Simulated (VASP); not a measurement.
# SiO2 (I-42d) in VASP: further runs

SiO2 is run at these levels: PBE; tasks: single point.

Everything below comes from runs of VASP 6.6.1. Logs are shortened: lines on timing, memory, paths and dates and some standing lists are left out, and cuts for length are marked.

### 1 The cell of the first run

It takes space group I-42d (No. 122, tetragonal). Conventional cell: a = 4.946 Å, b = 4.946 Å, c = 7.623 Å, α = 90.00°, β = 90.00°, γ = 90.00°. Within 2.2 Å of Si (site symmetry -4) lie 4 O at 1.63 Å. Within 2.2 Å of O (site symmetry 2) lie 2 Si at 1.63 Å.

### 2 Single point, PBE

Contents of INCAR:

```
SYSTEM = SiO2
ALGO = Normal ; EDIFF = 1E-6
ENCUT = 520 ; GGA = PE
ISIF = 2 ; ISMEAR = 0
LASPH = .True. ; LCHARG = .True.
LELF = .True. ; LREAL = .False.
LVHAR = .True. ; LWAVE = .False.
NBANDS = 25 ; NELM = 100
PREC = Accurate ; SIGMA = 0.05
```

Contents of KPOINTS:

```
k-points
0
Gamma
  8 8 8
  0 0 0
```

Contents of POSCAR:

```
SiO2
1.0
   -2.4728240017      2.4728240017      3.8113675279
    2.4728240017     -2.4728240017      3.8113675279
    2.4728240017      2.4728240017     -3.8113675279
Si O
2 4
Direct
    0.0000000000      0.0000000000      0.0000000000
    0.7500000000      0.2500000000      0.5000000000
    0.9670112748      0.6250000000      0.8420112748
    0.3750000000      0.2170112748      0.3420112748
    0.7829887252      0.1250000000      0.1579887252
    0.8750000000      0.0329887252      0.6579887252
```

Potentials or basis: VASP PAW PBE potentials, release 64 (Si, O).

Command:

```sh
$ cat potpaw_PBE.64/Si/POTCAR potpaw_PBE.64/O/POTCAR > POTCAR
$ mpirun -np 1 vasp_std > vasp.out
```

OUTCAR:

```text
SYSTEM = SiO2
   EDIFF = 1E-6
   ENCUT = 520
   GGA = PE
   ISIF = 2
   ISMEAR = 0
   LASPH = .True.
   LREAL = .False.
   NELM = 100
   PREC = Accurate

 ion  position               nearest neighbor table
   1  0.000  0.000  0.000-   4 1.63   6 1.63   5 1.63   3 1.63   2 3.12   2 3.12   2 3.12   2 3.12

   2  0.750  0.250  0.500-   3 1.63   5 1.63   4 1.63   6 1.63   1 3.12   1 3.12   1 3.12   1 3.12

   3  0.967  0.625  0.842-   2 1.63   1 1.63
   4  0.375  0.217  0.342-   1 1.63   2 1.63
   5  0.783  0.125  0.158-   2 1.63   1 1.63
   6  0.875  0.033  0.658-   1 1.63   2 1.63

  LATTYP: Found a body centered tetragonal cell.
 ALAT       =     4.9456480034
 C/A-ratio  =     1.5413015748

  Lattice vectors:

 A1 = (  -2.4728240017,   2.4728240017,   3.8113675279)
 A2 = (   2.4728240017,  -2.4728240017,   3.8113675279)
 A3 = (   2.4728240017,   2.4728240017,  -3.8113675279)

Analysis of symmetry for initial positions (statically):
=====================================================================
 Subroutine PRICEL returns:
 Original cell was already a primitive cell.

 Routine SETGRP: Setting up the symmetry group for a
 body centered tetragonal supercell.

 Subroutine GETGRP returns: Found  8 space group operations
 (whereof  4 operations were pure point group operations)
 out of a pool of 16 trial point group operations.

The static configuration has the point symmetry S_4 .
 The point group associated with its full space group is D_2d.

Analysis of symmetry for dynamics (positions and initial velocities):
=====================================================================
 Subroutine PRICEL returns:
 Original cell was already a primitive cell.

 Routine SETGRP: Setting up the symmetry group for a
 body centered tetragonal supercell.

 Subroutine GETGRP returns: Found  8 space group operations
 (whereof  4 operations were pure point group operations)
 out of a pool of 16 trial point group operations.

The dynamic configuration has the point symmetry S_4 .
 The point group associated with its full space group is D_2d.

 Subroutine INISYM returns: Found  8 space group operations
 (whereof  4 operations are pure point group operations),
 and found     1 'primitive' translations

----------------------------------------------------------------------------------------

                                     Primitive cell

  volume of cell :      93.2239

  direct lattice vectors                    reciprocal lattice vectors
    -2.472824002  2.472824002  3.811367528     0.000000000  0.202197973  0.131186509
     2.472824002 -2.472824002  3.811367528     0.202197973  0.000000000  0.131186509
     2.472824002  2.472824002 -3.811367528     0.202197973  0.202197973  0.000000000

  length of vectors
     5.172643378  5.172643378  5.172643378     0.241026804  0.241026804  0.285951115

  position of ions in fractional coordinates (direct lattice)
     0.000000000  0.000000000  0.000000000
     0.750000000  0.250000000  0.500000000
     0.967011275  0.625000000  0.842011275
     0.375000000  0.217011275  0.342011275
     0.782988725  0.125000000  0.157988725
     0.875000000  0.032988725  0.657988725

  ion indices of the primitive-cell ions
   primitive index   ion index
                 1           1
                 2           2
                 3           3
                 4           4
                 5           5
                 6           6

----------------------------------------------------------------------------------------

 KPOINTS: k-points

Automatic generation of k-mesh.
 Grid dimensions read from file:
 generate k-points for:    8    8    8

 Generating k-lattice:

  Cartesian coordinates                     Fractional coordinates (reciprocal lattice)
     0.000000000  0.025274747  0.016398314     0.125000000  0.000000000  0.000000000
     0.025274747  0.000000000  0.016398314     0.000000000  0.125000000  0.000000000
     0.025274747  0.025274747  0.000000000     0.000000000  0.000000000  0.125000000

  Length of vectors
     0.030128351  0.030128351  0.035743889

  Shift w.r.t. Gamma in fractional coordinates (k-lattice)
     0.000000000  0.000000000  0.000000000

 Subroutine IBZKPT returns following result:
 ===========================================

 Found     59 irreducible k-points:

 Following reciprocal coordinates:
            Coordinates               Weight
  0.000000  0.000000  0.000000      1.000000
  0.125000  0.000000  0.000000      8.000000
  0.250000  0.000000  0.000000      8.000000
  0.375000  0.000000  0.000000      8.000000
  0.500000  0.000000  0.000000      4.000000
  0.125000  0.125000  0.000000      8.000000
[... 16 lines left out ...]
  0.250000  0.125000  0.125000     16.000000
  0.375000  0.125000  0.125000      8.000000
 [... further k-points ...]
   k-points           NKPTS =     59   k-points in BZ     NKDIM =     59   number of bands    NBANDS=     25
   number of dos      NEDOS =    301   number of ions     NIONS =      6
   total plane-waves  NPLWV =  64000
   dimension x,y,z NGX =    40 NGY =   40 NGZ =   40
   dimension x,y,z NGXF=    80 NGYF=   80 NGZF=   80
   ions per type =               2   4
   NGX,Y,Z   is equivalent  to a cutoff of  12.86, 12.86, 12.86 a.u.
   NGXF,Y,Z  is equivalent  to a cutoff of  25.71, 25.71, 25.71 a.u.
 SYSTEM =  SiO2
   PREC   = accura    normal or accurate (medium, high low for compatibility)
   ISTART =      0    job   : 0-new  1-cont  2-samecut
   ICHARG =      2    charge: 1-file 2-atom 10-const
   ISPIN  =      1    spin polarized calculation?
   LNONCOLLINEAR =      F non collinear calculations
   LSORBIT =      F    spin-orbit coupling
   LASPH  =      T    aspherical Exc in radial PAW
   ENCUT  =  520.0 eV  38.22 Ry    6.18 a.u.   9.62  9.62  9.62*2*pi/ulx,y,z
   NELM   =    100;   NELMIN=  2; NELMDL= -5     # of ELM steps
   EDIFF  = 0.1E-05   stopping-criterion for ELM
   LREAL  =      F    real-space projection
   EDIFFG = 0.1E-04   stopping-criterion for IOM
   NSW    =      0    number of steps for IOM
   IBRION =     -1    ionic relax: 0-MD 1-quasi-New 2-CG
   NFREE  =      0    steps in history (QN), initial steepest desc. (CG)
   ISIF   =      2    stress and relaxation
   ISYM   =      2    0-nonsym 1-usesym 2-fastsym
   POTIM  = 0.5000    time-step for ionic-motion
   TEBEG  =    0.0;   TEEND  =   0.0 temperature during run
   PSTRESS=    0.0 pullay stress
   NELECT =      32.0000    total number of electrons
   NUPDOWN=      -1.0000    fix difference up-down
   EMIN   =  10.00;   EMAX   =-10.00  energy-range for DOS
   EFERMI =   0.00;   METHOD = LEGACY
   ISMEAR =     0;   SIGMA  =   0.05  broadening in eV -4-tet -1-fermi 0-gaus
   EFERMI_NEDOS =   21; number of points for ismear=-14 and -15
   IALGO  =     38    algorithm
   IMIX   =      4    mixing-type and parameters
     AMIX     =   0.40;   BMIX     =  1.00
     AMIX_MAG =   1.60;   BMIX_MAG =  1.00
  volume/ion in A,a.u.               =      15.54       104.85
  Fermi-wavevector in a.u.,A,eV,Ry     =   1.146258  2.166114 17.876798  1.313908
  Thomas-Fermi vector in A             =   2.282943
   LORBIT       =      0    0 simple, 1 ext, 2 COOP (PROOUT), +10 PAW based schemes
   GGA     = PE    functional components
   LHFCALC =     F    Hartree Fock is set to
   AEXX    =    0.0000 exact exchange contribution
   IVDW    =     0    specifies the selected vdW correction
   LEPSILON=     F    determine dielectric tensor
   LRPA    =     F    only Hartree local field effects (RPA)
 non-spin polarized calculation
 Gauss-broadening in eV      SIGMA  =   0.05
  energy-cutoff  :      520.00
  volume of cell :       93.22
 maximum number of plane-waves:      2524
 NGX is ok and might be reduce to    40

 number of electron      32.0000000 magnetization

 Free energy of the ion-electron system (eV)
  ---------------------------------------------------
  ext. energy  EPLUGINS =         0.00000000
  ---------------------------------------------------
  free energy    TOTEN  =       -47.46612493 eV

  energy without entropy =      -47.46612493  energy(sigma->0) =      -47.46612493

 E-fermi :  -0.3289     XC(G=0):  -8.0071

 val. band max:       -0.6003133226   @ k =   0.0000   0.0000   0.0000
 cond. band min:       5.0745424511   @ k =   0.0000   0.0000   0.0000
 fundamental gap:      5.6748557736
 Fermi energy:        -0.3289084469

 k-point     1 :       0.0000    0.0000    0.0000
  band No.  band energies     occupation
      1     -19.7338      2.00000
      2     -17.7667      2.00000
      3     -17.6914      2.00000
      4     -17.6914      2.00000
      5      -9.8890      2.00000
      6      -6.0747      2.00000
[... 17 lines left out ...]
     24      12.3976      0.00000
     25      12.8876      0.00000

 k-point     2 :       0.1250    0.0000    0.0000
  band No.  band energies     occupation
      1     -19.6886      2.00000
      2     -17.8122      2.00000
      3     -17.7281      2.00000
      4     -17.6930      2.00000
      5      -9.7653      2.00000
      6      -6.1290      2.00000
[... 17 lines left out ...]
     24      12.2608      0.00000
     25      12.7754      0.00000

 k-point     3 :       0.2500    0.0000    0.0000
  band No.  band energies     occupation
      1     -19.5633      2.00000
      2     -18.0029      2.00000
      3     -17.7488      2.00000
      4     -17.6970      2.00000
      5      -9.4422      2.00000
      6      -6.3077      2.00000
[... 552 lines left out ...]
 k-point    23 :       0.2500    0.1250    0.1250
  band No.  band energies     occupation
      1     -19.2777      2.00000
      2     -18.3729      2.00000
      3     -17.7627      2.00000
      4     -17.7354      2.00000
      5      -8.7806      2.00000
      6      -6.9167      2.00000
[... 17 lines left out ...]
     24      11.7538      0.00000
     25      12.5722      0.00000

 k-point    24 :       0.3750    0.1250    0.1250
  band No.  band energies     occupation
      1     -19.1786      2.00000
      2     -18.4949      2.00000
      3     -17.7647      2.00000
      4     -17.7387      2.00000
      5      -8.5775      2.00000
      6      -7.0864      2.00000
[... 17 lines left out ...]
     24      11.9857      0.00000
     25      12.5776      0.00000

 [... further k-points ...]

------------------------ aborting loop because EDIFF is reached ----------------------------------------

  FORCE on cell =-STRESS in cart. coord.  units (eV):
  Direction    XX          YY          ZZ          XY          YZ          ZX
  --------------------------------------------------------------------------------------
  -------------------------------------------------------------------------------------
  Total        0.5324219      0.5324219     -1.1250187      0.0000000      0.0000000      0.0000000
  in kB        9.1503828      9.1503828    -19.3349521      0.0000000      0.0000000      0.0000000
  external PRESSURE =      -0.3447288 kB  Pullay stress =       0.0000000 kB

 VOLUME and BASIS-vectors are now :
 -----------------------------------------------------------------------------
  energy-cutoff  :      520.00
  volume of cell :       93.22
      direct lattice vectors                 reciprocal lattice vectors
    -2.472824002  2.472824002  3.811367528     0.000000000  0.202197973  0.131186509
     2.472824002 -2.472824002  3.811367528     0.202197973  0.000000000  0.131186509
     2.472824002  2.472824002 -3.811367528     0.202197973  0.202197973  0.000000000

 POSITION                                       TOTAL-FORCE (eV/Angst)
 -----------------------------------------------------------------------------------
      0.00000      0.00000      0.00000        -0.000000      0.000000     -0.000000
     -0.00000      2.47282      1.90568        -0.000000     -0.000000      0.000000
      1.23641      2.92788      2.85853        -0.000000      0.041880     -0.000000
      0.45506      1.23641      0.95284         0.041880      0.000000     -0.000000
     -1.23641      2.01777      2.85853        -0.000000     -0.041880      0.000000
     -0.45506      3.70924      0.95284        -0.041880      0.000000      0.000000
 -----------------------------------------------------------------------------------
    total drift:                                0.000002      0.000002      0.000003

  FREE ENERGIE OF THE ION-ELECTRON SYSTEM (eV)
  ---------------------------------------------------
  free  energy   TOTEN  =       -47.4661249256 eV

  energy  without entropy=      -47.4661249256  energy(sigma->0) =      -47.46612493
```

Run time: 1.9 min. Hardware: 1 thread of Intel Xeon Platinum 8488C (Sapphire Rapids), shared host; peak memory 0.28 GiB.

Results:

```
Free energy            : -47.4661 eV
Pressure               : 0.0 GPa
Largest force          : 0.042 eV/Å
Band gap on the k mesh : 5.67 eV
```

Forces in eV/Å, atoms in the order of the input:
```
Si   0.000  0.000  0.000
Si   0.000  0.000  0.000
O    0.000  0.042  0.000
O    0.042  0.000  0.000
O    0.000 -0.042  0.000
O   -0.042  0.000  0.000
```

Stress tensor (GPa, compression positive):
```
 0.92  0.00  0.00
 0.00  0.92  0.00
 0.00  0.00 -1.93
```

 A k mesh can miss the band edges.

[end of part 1 of 2]
